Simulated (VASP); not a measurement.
## SiW30 (a cell with a defect): single point with PBE

System: SiW30 (a cell with a defect).

```
W Si
1.0
     0.00000    6.36841    6.36841
     6.36841    0.00000    6.36841
     6.36841    6.36841    0.00000
W Si
30 1
Direct
  0.99682 0.99747 0.99771
  0.12337 0.12410 0.12447
  0.25156 0.25247 0.25320
  0.99760 0.99841 0.50668
  0.12578 0.12649 0.62085
  0.24959 0.25029 0.74312
  0.37407 0.37480 0.87255
  0.99759 0.50617 0.99896
  0.12589 0.62029 0.12696
  0.24954 0.74290 0.25053
  0.37414 0.87180 0.37525
  0.01082 0.49681 0.49737
  0.12881 0.62187 0.62196
  0.24539 0.75175 0.75213
  0.37334 0.87590 0.87632
  0.50537 0.99840 0.99896
  0.61949 0.12665 0.12700
  0.74226 0.25020 0.25051
  0.87090 0.37490 0.37529
  0.49600 0.01162 0.49734
  0.62116 0.12955 0.62185
  0.75104 0.24610 0.75214
  0.87520 0.37401 0.87636
  0.49598 0.49677 0.01211
  0.62094 0.62153 0.12996
  0.75105 0.75177 0.24647
  0.87530 0.87604 0.37427
  0.62739 0.62812 0.62850
  0.75267 0.75345 0.75390
  0.87373 0.87453 0.87508
  0.51104 0.51221 0.51348
```

- Program: VASP 6.6.1
- Task: single point
- Functional: PBE
- Potentials or basis: VASP PAW PBE potentials, release 64 (W_sv, Si)
- Cutoff: 400 eV
- k mesh: 1 × 1 × 1
- Occupations: methfessel-paxton, width 0.1 eV
- Spin: no spin polarisation
- Dipole correction: no
- Further INCAR settings: LREAL = Auto; ALGO = Normal; EDIFF = 1e-06; NBANDS = 233

| Property | Result |
| --- | --- |
| Pressure | -12.8 GPa |
| Largest force | 0.018 eV/Å |

Forces on the atoms (eV/Å):
```
W    0.002  0.001  0.000
W    0.001  0.002  0.004
W    0.005  0.008  0.008
W   -0.008 -0.007  0.010
W    0.000  0.000  0.001
W   -0.004 -0.004  0.004
W   -0.002 -0.001  0.002
W   -0.007  0.010 -0.008
W    0.001 -0.002  0.001
W   -0.003  0.005 -0.005
W   -0.001  0.002 -0.002
W    0.003  0.000  0.003
W   -0.004  0.007  0.005
W   -0.011  0.005  0.005
W   -0.007 -0.001  0.001
W    0.010 -0.010 -0.008
W   -0.001  0.000  0.000
W    0.005 -0.005 -0.006
W    0.004 -0.001 -0.001
W    0.002  0.004  0.001
W    0.010 -0.003  0.006
W    0.005 -0.011  0.004
W   -0.002 -0.007  0.002
W    0.002  0.002  0.004
W    0.009  0.008 -0.004
W    0.005  0.004 -0.011
W   -0.003  0.001 -0.009
W   -0.004 -0.005 -0.005
W   -0.003 -0.002 -0.002
W    0.006  0.007  0.009
Si  -0.012 -0.010 -0.008
```

Stress tensor (GPa, compression positive):
```
-12.77   0.46   0.40
  0.46 -12.77   0.38
  0.40   0.38 -12.77
```

Levels at points of the mesh, in eV from the Fermi level:
```tsv
k point	band 209	band 210	band 211	band 212	band 213	band 214	band 215	band 216
(0.00, 0.00, 0.00)	-0.51	-0.51	-0.50	0.00	0.00	0.39	0.39	0.47
```

Wall time 8 min on 1 thread of Intel Xeon 8259CL, with other jobs on the host, peak memory 0.49 GiB.

Caveat: the k points lie up to 0.85 Å⁻¹ apart; spin-orbit coupling is left out, which moves the levels of the heavy elements.
